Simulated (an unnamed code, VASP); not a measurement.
## Nb: VASP beside the unnamed code

```
Nb
1.0
     0.00000    3.21951    3.21951
     3.21951    0.00000    3.21951
     3.21951    3.21951    0.00000
Nb
2
Direct
  0.00000 0.00000 0.00000
  0.25000 0.25000 0.25000
```

Alike in both runs: task relaxation of cell and atoms; functional PBE; k mesh 11 × 11 × 11; occupations fermi-dirac, width 0.08 eV; no spin polarisation.

|  | VASP | unnamed code |
| --- | --- | --- |
| version | VASP 6.6.1 | unnamed code |
| potentials or method | VASP PAW PBE potentials, release 64 (Nb_sv) | PAW with the unnamed code's default frozen-core files, scalar-relativistic |
| plane-wave cutoff (eV) | 600 | 420 |
| valence electrons in the cell | 26 | 26 |

The unnamed code gave:

```
relaxed volume (Å³/atom)                                                      : 25.84
relaxed length of the cell vector where the two differ most in proportion (Å) : 4.181
```

**Question.** Which values does VASP return?

**Answer.** Relaxed volume (Å³/atom): 25.83; relaxed length of the cell vector where the two differ most in proportion (Å): 4.180.

Noted on VASP's run: the volume moved by over 15 %.
